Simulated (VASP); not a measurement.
# CoO (R3m) in VASP: settings compared

The runs below take CoO through single point, with PBE, r2SCAN.

Program: VASP 6.6.1. These are calculated values, not measurements. Logs are shortened: lines on timing, memory, paths and dates and some standing lists are left out, and cuts for length are marked.

## (1) The cell of the first run

It takes space group R3m (No. 160, trigonal). Conventional cell: a = 3.267 Å, b = 3.267 Å, c = 7.850 Å, α = 90.00°, β = 90.00°, γ = 120.00°. Within 2.6 Å of Co (site symmetry 3m) lie 4 O at 1.95 to 2.00 Å. Within 2.6 Å of O (site symmetry 3m) lie 4 Co at 1.95 to 2.00 Å.

## (2) Single point, PBE, collinear spin, ferromagnetic start

Input file INCAR:

```
SYSTEM = CoO
PREC = Accurate
ENCUT = 700
EDIFF = 1E-6
ISMEAR = -1
SIGMA = 0.05
LREAL = .False.
LASPH = .True.
NELM = 200
ALGO = Normal
ISIF = 2
LWAVE = .False.
LCHARG = .False.
ISPIN = 2
MAGMOM = 2 0
LORBIT = 11
LMAXMIX = 4
GGA = PE
NBANDS = 22
GGA_COMPAT = .False.
```

Input file KPOINTS:

```
Automatic mesh
0
Gamma
  10 10 10
  0 0 0
```

Input file POSCAR:

```
CoO
1.0
    1.6336438949      0.9431847425      2.6168066281
   -1.6336438949      0.9431847425      2.6168066281
    0.0000000000     -1.8863694850      2.6168066281
Co O
1 1
Direct
    0.9989783200      0.9989783200      0.9989783200
    0.7510210300      0.7510210300      0.7510210300
```

Potentials or basis: VASP PAW PBE potentials, release 64 (Co_sv, O).

The run is started by

```sh
$ cat potpaw_PBE.64/Co_sv/POTCAR potpaw_PBE.64/O/POTCAR > POTCAR
$ mpirun -np 1 vasp_std > vasp.out
```

OUTCAR:

```text
SYSTEM = CoO
   PREC = Accurate
   ENCUT = 700
   EDIFF = 1E-6
   ISMEAR = -1
   LREAL = .False.
   LASPH = .True.
   NELM = 200
   ISIF = 2
   ISPIN = 2
   LORBIT = 11
   GGA = PE

 ion  position               nearest neighbor table
   1  0.999  0.999  0.999-   2 1.95   2 2.00   2 2.00   2 2.00
   2  0.751  0.751  0.751-   1 1.95   1 2.00   1 2.00   1 2.00

  LATTYP: Found a trigonal (rhomboedric) cell.
 ALAT       =     3.2258435738
 COS(alpha) =     0.4870699110

  Lattice vectors:

 A1 = (   1.6336438949,   0.9431847425,   2.6168066281)
 A2 = (  -1.6336438949,   0.9431847425,   2.6168066281)
 A3 = (   0.0000000000,  -1.8863694850,   2.6168066281)

Analysis of symmetry for initial positions (statically):
=====================================================================
 Subroutine PRICEL returns:
 Original cell was already a primitive cell.

 Routine SETGRP: Setting up the symmetry group for a
 trigonal (rhombohedral) supercell.

 Subroutine GETGRP returns: Found  6 space group operations
 (whereof  6 operations were pure point group operations)
 out of a pool of 12 trial point group operations.

The static configuration has the point symmetry C_3v.

Analysis of symmetry for dynamics (positions and initial velocities):
=====================================================================
 Subroutine PRICEL returns:
 Original cell was already a primitive cell.

 Routine SETGRP: Setting up the symmetry group for a
 trigonal (rhombohedral) supercell.

 Subroutine GETGRP returns: Found  6 space group operations
 (whereof  6 operations were pure point group operations)
 out of a pool of 12 trial point group operations.

The dynamic configuration has the point symmetry C_3v.

Analysis of structural, dynamic, and magnetic symmetry:
=====================================================================
 Subroutine PRICEL returns:
 Original cell was already a primitive cell.

 Routine SETGRP: Setting up the symmetry group for a
 trigonal (rhombohedral) supercell.

 Subroutine GETGRP returns: Found  6 space group operations
 (whereof  6 operations were pure point group operations)
 out of a pool of 12 trial point group operations.

The overall configuration has the point symmetry C_3v.

 Subroutine INISYM returns: Found  6 space group operations
 (whereof  6 operations are pure point group operations),
 and found     1 'primitive' translations

----------------------------------------------------------------------------------------

                                     Primitive cell

  volume of cell :      24.1923
[... 111 lines left out ...]
  Fermi-wavevector in a.u.,A,eV,Ry     =   1.609750  3.041986 35.256709  2.591295
  Thomas-Fermi vector in A             =   2.705410
   LORBIT       =     11    0 simple, 1 ext, 2 COOP (PROOUT), +10 PAW based schemes
   GGA     = PE    functional components
   LHFCALC =     F    Hartree Fock is set to
   AEXX    =    0.0000 exact exchange contribution
   IVDW    =     0    specifies the selected vdW correction
   LEPSILON=     F    determine dielectric tensor
   LRPA    =     F    only Hartree local field effects (RPA)
 spin polarized calculation
  energy-cutoff  :      700.00
  volume of cell :       24.19
 maximum number of plane-waves:      1032
   NGX = 13   NGY = 13   NGZ = 13

 number of electron      22.9999996 magnetization       2.9046788

 Free energy of the ion-electron system (eV)
  ---------------------------------------------------
  ext. energy  EPLUGINS =         0.00000000
  ---------------------------------------------------
  free energy    TOTEN  =       -13.42857666 eV

  energy without entropy =      -13.41500862  energy(sigma->0) =      -13.42179264

 E-fermi :   6.1477     XC(G=0): -11.1299

 val. band max:        6.1445488003   @ k =   0.2000   0.0000  -0.0000
 cond. band min:       6.1504233433   @ k =  -0.4000   0.5000   0.2000
 fundamental gap:      0.0058745430
 Fermi energy:         6.1477460639

 spin component 1

 k-point     1 :       0.0000    0.0000    0.0000
  band No.  band energies     occupation
      1     -90.4383      1.00000
      2     -53.7239      1.00000
      3     -53.6844      1.00000
      4     -53.6844      1.00000
      5     -13.4497      1.00000
      6       0.2739      1.00000
[... 589 lines left out ...]
     21      31.9285      0.00000
     22      33.7550      0.00000

 [... further k-points ...]

 spin component 2

 k-point     1 :       0.0000    0.0000    0.0000
  band No.  band energies     occupation
      1     -87.4803      1.00000
      2     -50.8256      1.00000
      3     -50.8041      1.00000
      4     -50.8041      1.00000
      5     -12.8998      1.00000
      6       1.5407      1.00000
[... 589 lines left out ...]
     21      32.4267      0.00000
     22      34.2667      0.00000

 [... further k-points ...]

------------------------ aborting loop because EDIFF is reached ----------------------------------------

  FORCE on cell =-STRESS in cart. coord.  units (eV):
  Direction    XX          YY          ZZ          XY          YZ          ZX
  --------------------------------------------------------------------------------------
  -------------------------------------------------------------------------------------
  Total       -1.2841834     -1.2841834     -0.6303400      0.0000000      0.0000000      0.0000000
  in kB      -85.0473110    -85.0473110    -41.7453797      0.0000000      0.0000000      0.0000000
  external PRESSURE =     -70.6133339 kB  Pullay stress =       0.0000000 kB

 VOLUME and BASIS-vectors are now :
 -----------------------------------------------------------------------------
  energy-cutoff  :      700.00
  volume of cell :       24.19
      direct lattice vectors                 reciprocal lattice vectors
     1.633643895  0.943184742  2.616806628     0.306064254  0.176706279  0.127381722
    -1.633643895  0.943184742  2.616806628    -0.306064254  0.176706279  0.127381722
     0.000000000 -1.886369485  2.616806628     0.000000000 -0.353412559  0.127381722

 POSITION                                       TOTAL-FORCE (eV/Angst)
 -----------------------------------------------------------------------------------
      0.00000      0.00000      7.84240         0.000000      0.000000      0.201515
      0.00000      0.00000      5.89583         0.000000     -0.000000     -0.201515
 -----------------------------------------------------------------------------------
    total drift:                               -0.000000     -0.000000     -0.000297

  FREE ENERGIE OF THE ION-ELECTRON SYSTEM (eV)
  ---------------------------------------------------
  free  energy   TOTEN  =       -13.4285766606 eV

  energy  without entropy=      -13.4150086176  energy(sigma->0) =      -13.42179264

 total charge

# of ion       s       p       d       tot
------------------------------------------
    1        2.159   6.078   6.668  14.905
    2        1.547   3.424   0.000   4.970
--------------------------------------------------
tot          3.706   9.502   6.668  19.875

 magnetization (x)

# of ion       s       p       d       tot
------------------------------------------
    1        0.013   0.021   2.396   2.430
    2        0.021   0.291   0.000   0.312
--------------------------------------------------
tot          0.034   0.312   2.396   2.741
```

OSZICAR:

```text
N       E                     dE             d eps       ncg     rms          rms(c)
DAV:   1     0.270328432845E+03    0.27033E+03   -0.14535E+04 13296   0.265E+03
DAV:   2    -0.349536908493E+01   -0.27382E+03   -0.25967E+03 15262   0.720E+02
DAV:   3    -0.161887498517E+02   -0.12693E+02   -0.12557E+02 14352   0.125E+02
DAV:   4    -0.163354481100E+02   -0.14670E+00   -0.14664E+00 11778   0.123E+01
DAV:   5    -0.163413670103E+02   -0.59189E-02   -0.59187E-02 14856   0.279E+00    0.190E+01
DAV:   6    -0.160141636105E+02    0.32720E+00   -0.33601E+01 15270   0.105E+02    0.360E+01
DAV:   7    -0.133913059140E+02    0.26229E+01   -0.11256E+01 13462   0.763E+01    0.832E+00
DAV:   8    -0.134388301021E+02   -0.47524E-01   -0.67500E-01 13056   0.748E+00    0.478E+00
DAV:   9    -0.134259053490E+02    0.12925E-01   -0.16582E-01 17992   0.487E+00    0.235E+00
DAV:  10    -0.134274936844E+02   -0.15883E-02   -0.54203E-02 14584   0.289E+00    0.665E-01
DAV:  11    -0.134282568865E+02   -0.76320E-03   -0.10164E-02 16470   0.135E+00    0.412E-01
DAV:  12    -0.134284761739E+02   -0.21929E-03   -0.10069E-03 12388   0.396E-01    0.186E-01
DAV:  13    -0.134285626227E+02   -0.86449E-04   -0.62445E-04 14754   0.221E-01    0.444E-02
DAV:  14    -0.134285720464E+02   -0.94238E-05   -0.47208E-05 13354   0.885E-02    0.222E-02
DAV:  15    -0.134285761608E+02   -0.41143E-05   -0.13668E-05 14572   0.574E-02    0.169E-02
DAV:  16    -0.134285766606E+02   -0.49980E-06   -0.16795E-06  9874   0.152E-02
   1 F= -.13428577E+02 E0= -.13421793E+02  d E =-.135680E-01  mag=     2.9050
```

Run time: 90 s. Hardware: 1 thread of Intel Xeon 6975P-C (Granite Rapids), shared host; peak memory 0.26 GiB.

Results:

```yaml
Free_energy: -13.4286 eV
Pressure: -7.1 GPa
Largest_force: 0.202 eV/Å
Net_moment: 2.90 μB per cell
Site_moments: Co +2.43; O +0.31 μB
Valence_electrons_inside_the_program's_atomic_spheres: Co 14.90; O 4.97
```

Forces on the atoms (eV/Å):
```
Co   0.000  0.000  0.202
O    0.000  0.000 -0.202
```

Stress tensor (GPa, compression positive):
```
-8.50  0.00  0.00
 0.00 -8.50  0.00
 0.00  0.00 -4.17
```

Levels at points of the mesh, in eV from the Fermi level:
Spin up:
```csv
k point,band 11,band 12,band 13,band 14,band 15,band 16
"(0.00, 0.00, 0.00)",0.02,0.11,0.11,0.25,13.55,13.55
"(0.50, 0.00, 0.00)",-2.15,-0.61,-0.57,5.44,6.68,13.10
"(0.50, 0.50, 0.00)",-1.86,-1.74,-1.54,5.01,9.39,10.83
"(0.50, 0.50, 0.50)",-2.19,-0.72,-0.72,5.41,6.97,13.01
```
Spin down:
| k point | band 6 | band 7 | band 8 | band 9 | band 10 | band 11 | band 12 | band 13 | band 14 | band 15 |
| --- | --- | --- | --- | --- | --- | --- | --- | --- | --- | --- |
| (0.00, 0.00, 0.00) | -4.61 | -4.53 | -4.53 | -0.44 | -0.44 | 0.57 | 2.56 | 2.56 | 2.65 | 14.05 |
| (0.50, 0.00, 0.00) | -6.07 | -4.40 | -4.37 | -0.23 | -0.21 | 0.41 | 1.78 | 1.81 | 5.95 | 7.46 |
| (0.50, 0.50, 0.00) | -6.11 | -4.16 | -4.13 | -0.56 | -0.10 | 0.06 | 1.02 | 1.09 | 6.03 | 10.22 |
| (0.50, 0.50, 0.50) | -6.04 | -4.33 | -4.33 | -0.19 | -0.19 | 0.27 | 1.66 | 1.66 | 5.91 | 7.80 |

Caveat: the cell stands under tension; a cell with one magnetic atom can't hold antiferromagnetic order, which such compounds often take; semilocal functionals often make such compounds metallic where correlation or magnetic order opens a gap, which also shifts bond lengths. With open d or f shells a metallic result of PBE can be an artefact of self-interaction; +U or a hybrid may open a gap.

## (3) Single point, r2SCAN, collinear spin, ferromagnetic start

This run uses another cell than the first one, of 11.41 Å³/atom.

Input file POSCAR:

```
CoO
1.0
    1.6022198417      0.9250420569      2.5664708903
   -1.6022198417      0.9250420569      2.5664708903
    0.0000000000     -1.8500841138      2.5664708903
Co O
1 1
Direct
    0.9989783200      0.9989783200      0.9989783200
    0.7510210300      0.7510210300      0.7510210300
```

Input file INCAR.step1:

```
  ALGO = Normal
  EDIFF = 1E-5
  ENCUT = 770
  GGA = PE
  GGA_COMPAT = False
  ISMEAR = -1
  ISPIN = 2
  LASPH = True
  LCHARG = False
  LMAXMIX = 4
  LREAL = False
  LWAVE = True
  MAGMOM = 2 0
  NBANDS = 22
  NELM = 200
  PREC = Accurate
  SIGMA = 0.05
```

Input file INCAR.step2:

```
  ALGO = Normal
  EDIFF = 1E-6
  ENCUT = 770
  GGA_COMPAT = False
  ISIF = 2
  ISMEAR = -1
  ISPIN = 2
  ISTART = 1
  LASPH = True
  LCHARG = False
  LMAXMIX = 4
  LMIXTAU = True
  LORBIT = 11
  LREAL = False
  LWAVE = False
  MAGMOM = 2 0
  METAGGA = R2SCAN
  NBANDS = 22
  NELM = 200
  PREC = Accurate
  SIGMA = 0.05
```

Input file KPOINTS:

```
k-points
0
Gamma
  6 6 6
```

Potentials or basis: VASP PAW PBE potentials, release 64 (Co_sv, O).

The run is started by

```sh
$ cat potpaw_PBE.64/Co_sv/POTCAR potpaw_PBE.64/O/POTCAR > POTCAR
$ cp INCAR.step1 INCAR
$ mpirun -np 1 vasp_std > vasp.out
$ cp INCAR.step2 INCAR
$ mpirun -np 1 vasp_std > vasp.out
```

OUTCAR:

```text
EDIFF = 1E-6
   ENCUT = 770
   ISIF = 2
   ISMEAR = -1
   ISPIN = 2
   ISTART = 1
   LASPH = True
   LORBIT = 11
   LREAL = False
   METAGGA = R2SCAN
   NELM = 200
   PREC = Accurate

 ion  position               nearest neighbor table
   1  0.999  0.999  0.999-   2 1.91   2 1.96   2 1.96   2 1.96
   2  0.751  0.751  0.751-   1 1.91   1 1.96   1 1.96   1 1.96

  LATTYP: Found a trigonal (rhomboedric) cell.
 ALAT       =     3.1637926700
 COS(alpha) =     0.4870699110

  Lattice vectors:

 A1 = (   1.6022198417,   0.9250420569,   2.5664708903)
 A2 = (  -1.6022198417,   0.9250420569,   2.5664708903)
 A3 = (   0.0000000000,  -1.8500841138,   2.5664708903)

Analysis of symmetry for initial positions (statically):
=====================================================================
 Subroutine PRICEL returns:
 Original cell was already a primitive cell.

 Routine SETGRP: Setting up the symmetry group for a
 trigonal (rhombohedral) supercell.

[... 797 lines left out ...]
      3     -51.5146      1.00000
      4     -51.5146      1.00000
      5     -13.6892      1.00000
      6       1.9246      1.00000
[... 589 lines left out ...]
     21      33.3648      0.00000
     22      37.5504      0.00000

 [... further k-points ...]

------------------------ aborting loop because EDIFF is reached ----------------------------------------

  FORCE on cell =-STRESS in cart. coord.  units (eV):
  Direction    XX          YY          ZZ          XY          YZ          ZX
  --------------------------------------------------------------------------------------
  -------------------------------------------------------------------------------------
  Total        0.2275068      0.2275068      1.1798170     -0.0000000      0.0000000      0.0000000
  in kB       15.9710587     15.9710587     82.8235900     -0.0000000      0.0000000      0.0000000
  external PRESSURE =      38.2552358 kB  Pullay stress =       0.0000000 kB

 VOLUME and BASIS-vectors are now :
 -----------------------------------------------------------------------------
  energy-cutoff  :      770.00
  volume of cell :       22.82
      direct lattice vectors                 reciprocal lattice vectors
     1.602219842  0.925042057  2.566470890     0.312067038  0.180171988  0.129880037
    -1.602219842  0.925042057  2.566470890    -0.312067038  0.180171988  0.129880037
     0.000000000 -1.850084114  2.566470890     0.000000000 -0.360343977  0.129880037

 POSITION                                       TOTAL-FORCE (eV/Angst)
 -----------------------------------------------------------------------------------
      0.00000      0.00000      7.69155         0.000000      0.000000      0.347794
      0.00000      0.00000      5.78242         0.000000      0.000000     -0.347794
 -----------------------------------------------------------------------------------
    total drift:                                0.000000     -0.000000     -0.034933

  FREE ENERGIE OF THE ION-ELECTRON SYSTEM (eV)
  ---------------------------------------------------
  free  energy   TOTEN  =       -21.4520604490 eV

  energy  without entropy=      -21.4498150443  energy(sigma->0) =      -21.45093775

 total charge

# of ion       s       p       d       tot
------------------------------------------
    1        2.166   6.097   6.684  14.946
    2        1.549   3.511   0.000   5.060
--------------------------------------------------
tot          3.715   9.607   6.684  20.006

 magnetization (x)

# of ion       s       p       d       tot
------------------------------------------
    1        0.010   0.022   2.499   2.531
    2        0.022   0.252   0.000   0.274
--------------------------------------------------
tot          0.032   0.274   2.499   2.805
```

Wall time 3.4 min (1 thread of AMD EPYC 7R13 (Zen 3), shared host); peak memory 0.19 GiB.

What came out:

```
Free energy                                           : -21.4521 eV
Pressure                                              : 3.8 GPa
Largest force                                         : 0.348 eV/Å
Band gap on the k mesh                                : 0.11 eV (least direct gap 0.28 eV)
Net moment                                            : 2.99 μB per cell
Site moments                                          : Co +2.53; O +0.27 μB
Valence electrons inside the program's atomic spheres : Co 14.95; O 5.06
```

Forces on the atoms (eV/Å):
```
Co   0.000  0.000  0.348
O    0.000  0.000 -0.348
```

Stress tensor (GPa, compression positive):
```
1.60 0.00 0.00
0.00 1.60 0.00
0.00 0.00 8.28
```

Levels at points of the mesh, in eV from the valence-band top:
Spin up:
```csv
k point,band 10,band 11,band 12,band 13,band 14,band 15,band 16,band 17
"(0.00, 0.00, 0.00)",-2.48,-0.10,-0.10,0.00,0.28,14.59,14.59,15.19
"(0.50, 0.00, 0.00)",-2.53,-2.51,-0.86,-0.84,6.03,7.26,13.97,14.32
"(0.50, 0.50, 0.00)",-2.47,-2.28,-2.16,-1.70,5.27,10.49,11.44,14.80
"(0.50, 0.50, 0.50)",-2.59,-2.59,-0.96,-0.96,5.99,7.56,13.86,13.86
```
Spin down:
```csv
k point,band 7,band 8,band 9,band 10,band 11,band 12,band 13,band 14
"(0.00, 0.00, 0.00)",-4.77,-4.77,-0.81,-0.81,1.09,3.76,3.76,3.84
"(0.50, 0.00, 0.00)",-4.70,-4.70,-0.49,-0.45,1.43,2.86,2.88,6.71
"(0.50, 0.50, 0.00)",-4.47,-4.45,-0.43,-0.16,0.15,2.14,2.18,7.01
"(0.50, 0.50, 0.50)",-4.66,-4.66,-0.42,-0.42,1.23,2.74,2.74,6.64
```

Caveat: the stress differs along the axes, from 2 to 8 GPa; the PAW data sets were made with another functional, which shifts forces and pressure a little; a cell with one magnetic atom can't hold antiferromagnetic order, which such compounds often take.

## (4) Single point, PBE, collinear spin, ferromagnetic start

This run uses another cell than the first one, of 11.41 Å³/atom.

Input file INCAR:

```
SYSTEM = CoO
ALGO = Normal
EDIFF = 1E-6
ENCUT = 700
GGA = PE
GGA_COMPAT = .False.
ISIF = 2
ISMEAR = -1
ISPIN = 2
LASPH = .True.
LCHARG = .False.
LMAXMIX = 4
LORBIT = 11
LREAL = .False.
LWAVE = .False.
MAGMOM = 1.71 0
NBANDS = 22
NELM = 200
PREC = Accurate
SIGMA = 0.05
```

Input file KPOINTS:

```
k-points
0
Gamma
  10 10 10
  0 0 0
```

POSCAR is that of step 3.

The run is started by

```sh
$ cat potpaw_PBE.64/Co_sv/POTCAR potpaw_PBE.64/O/POTCAR > POTCAR
$ mpirun -np 1 vasp_std > vasp.out
```

Run time: 7.5 min. Hardware: 1 thread of AMD EPYC 7R43 (Zen 3), shared host; peak memory 0.22 GiB.

Results (log left out):

| Property | Result |
| --- | --- |
| Free energy | -13.4584 eV |
| Pressure | -0.8 GPa |
| Largest force | 0.261 eV/Å |
| Net moment | 2.75 μB per cell |
| Site moments | Co +2.31; O +0.29 μB |
| Valence electrons inside the program's atomic spheres | Co 14.94; O 4.99 |

Forces in eV/Å, atoms in the order of the input:
```
Co   0.000  0.000  0.261
O    0.000  0.000 -0.261
```

Stress tensor (GPa, compression positive):
```
-2.57  0.00  0.00
 0.00 -2.57  0.00
 0.00  0.00  2.79
```

Levels at points of the mesh, in eV from the Fermi level:
Spin up:
```
           k point  band 10  band 11  band 12  band 13  band 14  band 15  band 16  band 17
(0.00, 0.00, 0.00)    -2.19     0.11     0.27     0.27     0.42    13.99    13.99    14.57
(0.50, 0.00, 0.00)    -2.13    -2.12    -0.51    -0.46     5.71     6.91    13.51    13.86
(0.50, 0.50, 0.00)    -1.89    -1.81    -1.67    -1.50     5.18     9.92    11.12    14.11
(0.50, 0.50, 0.50)    -2.16    -2.16    -0.63    -0.63     5.67     7.22    13.42    13.42
```
Spin down:
```csv
k point,band 8,band 9,band 10,band 11,band 12,band 13
"(0.00, 0.00, 0.00)",-4.95,-0.52,-0.52,0.62,2.64,2.64
"(0.50, 0.00, 0.00)",-4.77,-0.30,-0.28,0.32,1.79,1.82
"(0.50, 0.50, 0.00)",-4.49,-0.77,-0.14,0.02,0.97,1.03
"(0.50, 0.50, 0.50)",-4.72,-0.26,-0.26,0.15,1.66,1.66
```

Caveat: the stress differs along the axes, from -3 to 3 GPa; a cell with one magnetic atom can't hold antiferromagnetic order, which such compounds often take; semilocal functionals often make such compounds metallic where correlation or magnetic order opens a gap, which also shifts bond lengths.

[end of part 1 of 2]
